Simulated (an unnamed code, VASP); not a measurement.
## Sb5O: VASP beside the unnamed code

```
Sb O
1.0
     4.59668    0.00000    0.00000
     0.00000    4.59668    0.00000
     0.00000    0.00000    9.13242
Sb O
5 1
Direct
  0.00000 0.50000 0.50000
  0.50000 0.00000 0.50000
  0.00000 0.00000 0.83665
  0.00000 0.00000 0.16335
  0.00000 0.00000 0.50000
  0.50000 0.50000 0.00000
```

Alike in both runs: task relaxation of cell and atoms; functional PBE; k mesh 4 × 4 × 2; occupations gaussian, width 0.1 eV; no spin polarisation.

```csv
,VASP,unnamed code
version,VASP 6.6.1,unnamed code
potentials or method,"VASP PAW PBE potentials, release 64 (Sb, O), cutoff 600 eV","scalar-relativistic, plane waves, PAW"
valence electrons in the cell,31,81
```

VASP gave:

- gap on the k mesh at the Fermi level, each at its own relaxed structure (eV): none
- relaxed volume (Å³/atom): 44.92
- relaxed length of the cell vector where the two differ most in proportion (Å): 5.547

**Question.** What did the unnamed code give for the same quantities?

**Answer.** gap on the k mesh at the Fermi level, each at its own relaxed structure (eV): none; relaxed volume (Å³/atom): 45.24; relaxed length of the cell vector where the two differ most in proportion (Å): 5.574.

A gap of «none» marks a metal or a gap that the smearing closes. VASP's potentials hold 31 valence electrons a cell and the unnamed code's 81, so a difference there can come from the potentials and not from the codes.

Spin-orbit coupling is off throughout. Noted on VASP's run: the volume moved by over 15 %.

How long it took:

- unnamed code: 97 s of wall time on 1 thread of an Intel Xeon Platinum 8488C (Sapphire Rapids), started by `dft run input.yaml --threads 1 --pin off --max-ram 2560MiB --backend cpu --events-out ev --progress --plain --runs-dir out`.

Each time is that of a single run on a shared host, so it is rough. The unnamed code's time covers its whole relaxation, of 12 steps. The unnamed code was a development build.
